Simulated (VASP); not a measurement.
Runs of VASP 6.6.1 on Pb. The structure is that of space group Fm-3m (No. 225), or close to it. The cells are those of the table. 

```tsv
cell	gap on the mesh (eV)	pressure (GPa)
a = 3.604 Å, angles 60.0°, 1 atom	none	(a)
a = 3.557 Å, angles 60.0°, 1 atom	none	0.0
a = 3.409 Å, angles 60.0°, 1 atom	none	7.2
a = 3.460 Å, angles 60.0°, 1 atom	none	4.2
a = 3.509 Å, angles 60.0°, 1 atom	none	(b)
```

Alike in all rows: task single point; level PBE; potentials or basis VASP PAW PBE potentials, release 64 (Pb_d); no spin polarisation; k mesh 16 × 16 × 16; cutoff (eV) 500; smearing gaussian 0.05 eV.

Q: Fill in the values left out.

A: (a) -1.4; (b) 1.8.

Caveats: spin-orbit coupling is left out, which moves the levels of the heavy elements; the cell stands under pressure (at least some runs).

A k mesh can miss the band edges, and the runs leave out spin-orbit coupling on Pb.

A gap of «none» marks levels without a gap at the run's occupations.

Time and hardware: 5 timed runs behind this (PBE single point) needed 27 to 72 s of wall time each (median 40 s), on one MPI rank of Intel Xeon (Emerald Rapids) or Intel Xeon 8481C. Launch command: `mpirun -np 1 vasp_std > vasp.out`. The hosts were shared, so the times are rough.
